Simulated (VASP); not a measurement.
SiO2:

```xyz
9
Lattice="4.2574 -2.4585 0.0000 4.2574 2.4585 0.0000 0.0000 0.0000 5.4070" Properties=species:S:1:pos:R:3 pbc="T T T"
Si    2.0014   -1.1557    0.9013
Si    4.2574   -0.1473    2.7035
Si    2.2560    1.3028    4.5057
O     3.6324    0.7843    3.8644
O     5.3954   -1.0815    3.3486
O     3.1194   -1.0815    2.0584
O     1.7621    0.2997    0.2666
O     4.8824    0.7843    1.5426
O     6.7526    0.2997    5.1404
```

```yaml
Program: VASP 6.6.1
Task: relaxation of cell and atoms
Functional: PBEsol
Potentials_or_basis: VASP PAW PBE potentials, release 64 (Si, O)
Cutoff: 600 eV
k_mesh: 6 × 6 × 4
Occupations: gaussian, width 0.02 eV
Spin: no spin polarisation
```

At the start: pressure 4.5 GPa; volume 12.58 Å³/atom.

**Question.** Where does the relaxation end?

**Answer.** Over 18 steps the energy falls by 4.2 meV/atom and the volume is 12.83 Å³/atom (+2.0 %); space group P3_121 (No. 152, to 0.1 Å) before and after.

The path:
```
step  energy change (eV)  largest force (eV/Å)  pressure (GPa)  volume (Å³)
   1              0.0000                0.3483            4.47       113.19
   2              0.0576                0.7401           -5.91       119.03
   3             -0.0366                0.1841            0.21       115.37
   4             -0.0366                0.1770            0.30       115.33
   5             -0.0315                0.4196           -0.60       115.83
   6             -0.0376                0.0335            0.04       115.47
   7             -0.0377                0.0392           -0.06       115.53
   8             -0.0377                0.0392           -0.06       115.53
   9             -0.0378                0.0194           -0.06       115.53
  10             -0.0378                0.0110           -0.06       115.53
  11             -0.0378                0.0107           -0.05       115.53
  12             -0.0379                0.0056            0.00       115.50
  13             -0.0379                0.0059           -0.01       115.50
  14             -0.0379                0.0090            0.00       115.49
  15             -0.0379                0.0075            0.01       115.49
  16             -0.0379                0.0061            0.01       115.50
  17             -0.0379                0.0059            0.00       115.50
  18             -0.0379                0.0044            0.00       115.49
```

Final structure:
```yaml
crystal:
  lattice:
    - [4.28794, -2.47443, 0.00145]
    - [4.28794, 2.47443, 0.00145]
    - [0.00184, 0.00000, 5.44261]
  atoms:
    - { symbol: Si, position: [0.46967, 0.00038, 0.16666] }
    - { symbol: Si, position: [0.53033, 0.46967, 0.50000] }
    - { symbol: Si, position: [0.99962, 0.53033, 0.83334] }
    - { symbol: O, position: [0.26753, 0.58697, 0.71470] }
    - { symbol: O, position: [0.85495, 0.41225, 0.61885] }
    - { symbol: O, position: [0.58775, 0.14505, 0.38115] }
    - { symbol: O, position: [0.14456, 0.26840, 0.04873] }
    - { symbol: O, position: [0.41303, 0.73247, 0.28530] }
    - { symbol: O, position: [0.73160, 0.85544, 0.95127] }
```

Caveat: the PAW data sets were made with another functional, which shifts forces and pressure a little.

Run time: the PBEsol cell relaxation behind this (9 atoms in its input) needed 9.3 min (wall time) on one MPI rank of Intel Xeon 6975P-C (Granite Rapids). The command was `mpirun -np 1 vasp_std > vasp.out`. The host was shared, so the time is rough.
